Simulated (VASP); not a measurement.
# AlSi16H7Cl3 in VASP: further runs, part 2 of 2

VASP 6.6.1. The steps go on from the part before.

## Step 3: Single point, LDA, collinear spin

The input, INCAR:

```
ALGO = Normal ; EDIFF = 1E-6
ENCUT = 400 ; GGA = CA
GGA_COMPAT = F ; ISIF = 2
ISMEAR = 0 ; ISPIN = 2
LASPH = T ; LCHARG = F
LORBIT = 11 ; LREAL = F
LWAVE = F ; MAGMOM = 0 0 0 0 0 0 0 0 0 0 0 0 0 0 0 0 0 0 0 0.22 0 0 0 0 0 0 0
NBANDS = 70 ; NELM = 200
NELMDL = -8 ; PREC = Accurate
SIGMA = 0.05
```

The input, KPOINTS:

```
k-points
0
Gamma
  2 2 1
```

The input, POSCAR:

```
AlSi16H7Cl3
1.0
    7.6791800000      0.0000000000      0.0000000000
    3.8395900000      6.6503650000      0.0000000000
    0.0000000000      0.0000000000     17.8687650000
H Si Al Cl
7 16 1 3
Direct
    0.1666666792      0.1666666416      0.0559635767
    0.6666666792      0.1666666416      0.0559635767
    0.1666666416      0.6666667168      0.0559635767
    0.6666666416      0.6666667168      0.0559635767
    0.4966230896     -0.0060858314      0.4389223318
    0.0108850464      0.4986664642      0.4389988900
    0.4844495960      0.5209252424      0.4309985609
    0.1666666792      0.1666666416      0.1399088857
    0.6666666792      0.1666666416      0.1399088857
    0.1666666416      0.6666667168      0.1399088857
    0.6666666416      0.6666667168      0.1399088857
   -0.1668536183      0.3344099158      0.1802997017
    0.3339919985      0.3328700004      0.1807536783
   -0.1669814101      0.8329239072      0.1809004707
    0.3342786365      0.8327176027      0.1798972117
   -0.1568102219      0.3325513712      0.3103486447
    0.3352372650      0.3278844094      0.3112784236
   -0.1655305862      0.8312372328      0.3109770037
    0.3354803522      0.8358723168      0.3096670083
    0.0022806255     -0.0018367413      0.3424557321
    0.5036701938     -0.0033175623      0.3549907338
    0.0056318071      0.5010061854      0.3550531892
    0.5047904431      0.4974000675      0.3444008022
    0.6283155801      0.3801753738      0.5109554018
    0.8690450109      0.0853213320      0.4894210092
    0.7223802196      0.5832112974      0.5396709845
    0.3831583703      0.3728093120      0.5558208975
```

Potentials or basis: VASP PAW LDA potentials, release 64 (H, Si, Al, Cl).

Started as:

```
$ cat potpaw_LDA.64/H/POTCAR potpaw_LDA.64/Si/POTCAR potpaw_LDA.64/Al/POTCAR potpaw_LDA.64/Cl/POTCAR > POTCAR
$ mpirun -np 1 vasp_std > vasp.out
```

It took 57 min on 1 thread of Intel Xeon 8259CL, shared host; peak memory 0.69 GiB.

Results (log left out):

| Property | Result |
| --- | --- |
| Free energy | -132.1237 eV |
| Largest force | 0.264 eV/Å |
| Net moment | 0.56 μB per cell |
| Site moments | H +0.00, -0.00 (each value once); Si -0.00, +0.00, +0.02, +0.01, +0.12 (each value once); Al +0.00; Cl +0.03, +0.00 (each value once) μB |
| Valence electrons inside the program's atomic spheres | H 0.55, 0.56, 0.59 (each value once); Si 1.74, 1.75, 1.73, 1.69, 1.71 (each value once); Al 0.77; Cl 5.12, 5.13 (each value once) |

Forces on the atoms (eV/Å):
```
H    0.012  0.003 -0.082
H    0.017  0.004 -0.076
H    0.001 -0.017 -0.076
H    0.012 -0.013 -0.169
H    0.043  0.030  0.044
H   -0.016 -0.017  0.000
H    0.005 -0.059  0.010
Si  -0.010 -0.001  0.069
Si   0.057 -0.057  0.148
Si  -0.039  0.031  0.146
Si   0.077  0.012 -0.253
Si  -0.011 -0.063  0.022
Si   0.004 -0.005 -0.028
Si   0.050  0.032  0.020
Si  -0.056  0.026  0.009
Si   0.006 -0.023  0.031
Si   0.021 -0.008 -0.014
Si   0.034  0.019  0.032
Si   0.034 -0.028  0.039
Si  -0.021  0.003 -0.098
Si   0.000 -0.025 -0.002
Si  -0.019 -0.005  0.005
Si   0.038 -0.008 -0.018
Al   0.059  0.030  0.034
Cl  -0.037  0.010  0.043
Cl  -0.105  0.053  0.068
Cl  -0.157  0.076  0.097
```

Levels at points of the mesh, in eV from the Fermi level:
Spin up:
```csv
k point,band 46,band 47,band 48,band 49,band 50,band 51
"(0.00, 0.00, 0.00)",-1.00,-1.00,-0.23,0.17,0.30,0.30
"(0.50, 0.00, 0.00)",-1.77,-1.73,-0.04,0.69,1.01,1.41
"(0.50, 0.50, 0.00)",-1.80,-1.72,-0.01,0.74,0.84,1.45
"(0.00, 0.50, 0.00)",-1.77,-1.74,-0.01,0.68,0.93,1.52
```
Spin down:
| k point | band 43 | band 44 | band 45 | band 46 | band 47 | band 48 | band 49 | band 50 | band 51 | band 52 |
| --- | --- | --- | --- | --- | --- | --- | --- | --- | --- | --- |
| (0.00, 0.00, 0.00) | -2.24 | -1.68 | -1.66 | -0.99 | -0.98 | -0.04 | 0.19 | 0.32 | 0.35 | 0.89 |
| (0.50, 0.00, 0.00) | -2.61 | -2.55 | -2.49 | -1.77 | -1.70 | 0.18 | 0.71 | 1.07 | 1.42 | 1.65 |
| (0.50, 0.50, 0.00) | -2.68 | -2.59 | -2.44 | -1.77 | -1.71 | 0.21 | 0.79 | 0.86 | 1.47 | 1.67 |
| (0.00, 0.50, 0.00) | -2.64 | -2.60 | -2.50 | -1.77 | -1.71 | 0.21 | 0.69 | 0.99 | 1.53 | 1.64 |

Caveat: the k points lie up to 0.47 Å⁻¹ apart.

## Step 4: Single point, LDA, collinear spin

The input, INCAR:

```
SYSTEM = AlSi16H7Cl3
PREC     = Accurate       ! precision mode
ENCUT    = 400            ! plane-wave cutoff, eV
EDIFF    = 1E-6           ! SCF threshold, eV
ISMEAR   = 0              ! smearing method
SIGMA    = 0.05           ! smearing width, eV
LREAL    = .False.        ! projectors in reciprocal space
LASPH    = .True.         ! aspherical terms in the spheres
NELM     = 200            ! most SCF steps
ALGO     = Normal         ! electronic algorithm
ISIF     = 2              ! what is computed and relaxed
LWAVE    = .False.        ! write WAVECAR
LCHARG   = .True.         ! write CHGCAR
ISPIN    = 2              ! spin polarisation
MAGMOM   = 0 0 0 0 0 0 0 0 0 0 0 0 0 0 0 0 0 0 0 0.22 0 0 0 0 0 0 0 ! initial moments
LORBIT   = 11             ! projections on sites
LELF     = .True.         ! ELF
LVHAR    = .True.       
NBANDS   = 70             ! bands
GGA_COMPAT= .False.      
NELMDL   = -8
```

The input, KPOINTS:

```
Automatic mesh
0
Gamma
  2 2 1
  0 0 0
```

The input, POSCAR:

```
AlSi16H7Cl3
1.0
    7.6791800000      0.0000000000      0.0000000000
    3.8395900000      6.6503650000      0.0000000000
    0.0000000000      0.0000000000     17.8687650000
H Si Al Cl
7 16 1 3
Direct
    0.1666666792      0.1666666416      0.0559635767
    0.6666666792      0.1666666416      0.0559635767
    0.1666666416      0.6666667168      0.0559635767
    0.6666666416      0.6666667168      0.0559635767
    0.4958121865     -0.0053839150      0.4388734196
    0.0073789646      0.4982559604      0.4393109988
    0.4784408948      0.5250725336      0.4309644231
    0.1666666792      0.1666666416      0.1399088857
    0.6666666792      0.1666666416      0.1399088857
    0.1666666416      0.6666667168      0.1399088857
    0.6666666416      0.6666667168      0.1399088857
   -0.1668709482      0.3339911418      0.1810508449
    0.3337837141      0.3329214261      0.1810995332
   -0.1669094716      0.8330980330      0.1813833245
    0.3341144672      0.8329454098      0.1798197581
   -0.1576102301      0.3300006842      0.3116990458
    0.3336337658      0.3285007665      0.3117143238
   -0.1651771493      0.8321341761      0.3118688393
    0.3342182752      0.8361516999      0.3097109397
    0.0032552486     -0.0031359181      0.3484867589
    0.5030904356     -0.0032396718      0.3549375684
    0.0032921306      0.5009212276      0.3553062005
    0.5031056384      0.4980618357      0.3447903087
    0.5962206281      0.4044594545      0.5170997548
    0.8186725227      0.1031173477      0.4953531484
    0.7047556587      0.5976641884      0.5427847979
    0.3326480484      0.4336392063      0.5607146325
```

Started as:

```
$ cat potpaw_LDA.64/H/POTCAR potpaw_LDA.64/Si/POTCAR potpaw_LDA.64/Al/POTCAR potpaw_LDA.64/Cl/POTCAR > POTCAR
$ mpirun -np 1 vasp_std > vasp.out
```

Wall time 18 min (1 thread of Intel Xeon Platinum 8559C (Emerald Rapids), shared host); peak memory 0.7 GiB.

Results (log left out):

```yaml
Free_energy: -132.2202 eV
Largest_force: 0.156 eV/Å
Band_gap_on_the_k_mesh: 0.23 eV (least direct gap 0.42 eV)
Net_moment: 1.00 μB per cell
Site_moments: H +0.00, +0.01, -0.00 (each value once); Si -0.00, +0.03, +0.01, +0.00, +0.02, +0.22 (each value once); Al +0.00; Cl +0.04, +0.00, +0.01 μB
Valence_electrons_inside_the_program's_atomic_spheres: H 0.55, 0.59 (each value once); Si 1.74, 1.72, 1.73, 1.69, 1.71 (each value once); Al 0.77; Cl 5.12, 5.13 (each value once)
```

Forces in eV/Å, atoms in the order of the input:
```
H    0.002  0.017 -0.080
H    0.014  0.005 -0.073
H   -0.008 -0.018 -0.075
H    0.024 -0.023 -0.125
H    0.025  0.015  0.026
H   -0.007 -0.008  0.008
H   -0.001 -0.026 -0.011
Si  -0.013  0.025  0.047
Si   0.029 -0.049  0.142
Si  -0.055  0.008  0.116
Si   0.075  0.000 -0.137
Si   0.000 -0.001  0.007
Si   0.000 -0.001 -0.005
Si   0.000  0.000  0.004
Si   0.001  0.001  0.003
Si   0.008 -0.012  0.012
Si   0.007 -0.008 -0.009
Si   0.009  0.000  0.005
Si   0.012 -0.005  0.009
Si   0.004 -0.006  0.021
Si   0.009 -0.003 -0.005
Si   0.005 -0.005 -0.007
Si   0.007 -0.009 -0.005
Al   0.074 -0.035 -0.014
Cl  -0.049  0.043  0.046
Cl  -0.060  0.026  0.032
Cl  -0.114  0.069  0.068
```

Levels at points of the mesh, in eV from the valence-band top:
Spin up:
| k point | band 45 | band 46 | band 47 | band 48 | band 49 | band 50 | band 51 | band 52 |
| --- | --- | --- | --- | --- | --- | --- | --- | --- |
| (0.00, 0.00, 0.00) | -1.33 | -0.67 | -0.67 | -0.18 | 0.50 | 0.63 | 0.65 | 1.19 |
| (0.50, 0.00, 0.00) | -2.22 | -1.45 | -1.41 | -0.02 | 1.03 | 1.30 | 1.81 | 1.96 |
| (0.50, 0.50, 0.00) | -2.15 | -1.47 | -1.39 | -0.01 | 1.07 | 1.17 | 1.83 | 1.98 |
| (0.00, 0.50, 0.00) | -2.21 | -1.44 | -1.41 | 0.00 | 1.03 | 1.22 | 1.84 | 1.97 |
Spin down:
```tsv
k point	band 45	band 46	band 47	band 48	band 49	band 50
(0.00, 0.00, 0.00)	-1.30	-0.64	-0.64	0.23	0.54	0.67
(0.50, 0.00, 0.00)	-2.17	-1.44	-1.36	0.42	1.05	1.39
(0.50, 0.50, 0.00)	-2.12	-1.42	-1.38	0.44	1.14	1.19
(0.00, 0.50, 0.00)	-2.18	-1.44	-1.36	0.45	1.05	1.31
```

Caveat: the k points lie up to 0.47 Å⁻¹ apart.

## Step 5: Overview

| cell | gap on the mesh (eV) | moment (μB) | largest force (eV/Å) |
| --- | --- | --- | --- |
| as given, atomic positions A | none | 0.00 | 0.22 |
| as given, atomic positions B | none | 0.56 | 0.26 |
| as given, atomic positions C | 0.23 | 1.00 | 0.16 |

Alike in all rows: task single point; level LDA; potentials or basis VASP PAW LDA potentials, release 64 (H, Si, Al, Cl); spin collinear; k mesh 2 × 2 × 1; cutoff (eV) 400; smearing gaussian 0.05 eV.

Caveats: all runs use coarse meshes.

Absolute energies hang on the potentials; compare differences alone.
